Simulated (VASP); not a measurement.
Set up this calculation in VASP 6.6.1, as the native input.

```yaml
Task: single point
Functional: LDA
Potentials_or_basis: VASP PAW LDA potentials, release 64 (Si, Ge_d)
Cutoff: 410 eV
k_mesh: 12 × 12 × 1
Occupations: gaussian, width 0.1 eV
Spin: no spin polarisation
Dipole_correction: yes
Further_INCAR_settings: ALGO = Normal; EDIFF = 1e-06; NBANDS = 16; NELMDL = -8
```

The structure of SiGe lies in POSCAR:

```
SiGe
1.0
    3.7810000000      0.0000000000      0.0000000000
   -1.8905000000      3.2744420517      0.0000000000
    0.0000000000      0.0000000000     28.0000000000
Si Ge
1 1
Direct
    0.3333333333      0.6666666667      0.5025535714
    0.6666666667      0.3333333333      0.4974464286
```

The input as run:

INCAR

```
  ALGO = Normal
  DIPOL = 0.5 0.5 0.500
  EDIFF = 1E-6
  ENCUT = 410
  GGA = CA
  GGA_COMPAT = F
  IDIPOL = 3
  ISIF = 2
  ISMEAR = 0
  LASPH = T
  LCHARG = F
  LDIPOL = T
  LREAL = F
  LWAVE = F
  NBANDS = 16
  NELM = 120
  NELMDL = -8
  PREC = Accurate
  SIGMA = 0.1
```

KPOINTS

```
k-points
0
Gamma
  12 12 1
```

Potentials or basis: VASP PAW LDA potentials, release 64 (Si, Ge_d).

Run with:

```sh
$ cat potpaw_LDA.64/Si/POTCAR potpaw_LDA.64/Ge_d/POTCAR > POTCAR
$ mpirun -np 1 vasp_std > vasp.out
```

Results of the run:

* Largest force: 0.265 eV/Å
* Band gap on the k mesh: 0.08 eV

Caveat: semilocal functionals underestimate gaps, and a narrow one can read as zero.

Wall time 120 s on 1 thread of Intel(R) Xeon(R) Processor (Emerald Rapids) (shared host), peak memory 0.33 GiB.
